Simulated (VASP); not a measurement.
Input of a VASP 6.6.1 run:

Contents of POSCAR:

```
VN
1.0
    4.2337789200      2.1168894600      2.1168894600
    2.1168894600      4.2337789200      2.1168894600
    2.1168894600      2.1168894600      4.2337789200
V N
2 2
Direct
    0.0000000000      0.0000000000      0.0000000000
    0.5000000000      0.5000000000      0.5000000000
    0.2500000000      0.2500000000      0.2500000000
    0.7500000000      0.7500000000      0.7500000000
```

Contents of INCAR.step1:

```
ALGO = Normal
EDIFF = 1E-5
ENCUT = 660
GGA = PE
GGA_COMPAT = False
ISMEAR = -1
LASPH = True
LCHARG = False
LREAL = False
LWAVE = True
NBANDS = 26
NELM = 120
PREC = Accurate
SIGMA = 0.0888
```

INCAR.step2

```
ALGO = Normal
EDIFF = 1E-6
ENCUT = 660
GGA_COMPAT = False
ISIF = 2
ISMEAR = -1
ISTART = 1
LASPH = True
LCHARG = False
LMIXTAU = True
LREAL = False
LWAVE = False
METAGGA = R2SCAN
NBANDS = 26
NELM = 120
PREC = Accurate
SIGMA = 0.0888
```

Contents of KPOINTS:

```
k-points
0
Gamma
  7 7 7
```

Potentials or basis: VASP PAW PBE potentials, release 64 (V_sv, N).

The run is started by

```console
$ cat potpaw_PBE.64/V_sv/POTCAR potpaw_PBE.64/N/POTCAR > POTCAR
$ cp INCAR.step1 INCAR
$ mpirun -np 1 vasp_std > vasp.out
$ cp INCAR.step2 INCAR
$ mpirun -np 1 vasp_std > vasp.out
```

What does it give for the pressure?

-25.2 GPa.

Predict the band gap on the k mesh.

zero (band 18 reaches 11.27 eV, above the bottom of band 19 at 9.47 eV).

Caveat: the PAW data sets were made with another functional, which shifts forces and pressure a little; the run has no spin polarisation. With open d or f shells a metallic result of r2SCAN can be an artefact of self-interaction; +U or a hybrid may open a gap.

Run time: the r2SCAN single point behind this (4 atoms in its input) took 6.2 min of wall time on one MPI rank of Intel Xeon Platinum 8375C (Ice Lake). The host was shared, so the time is rough.
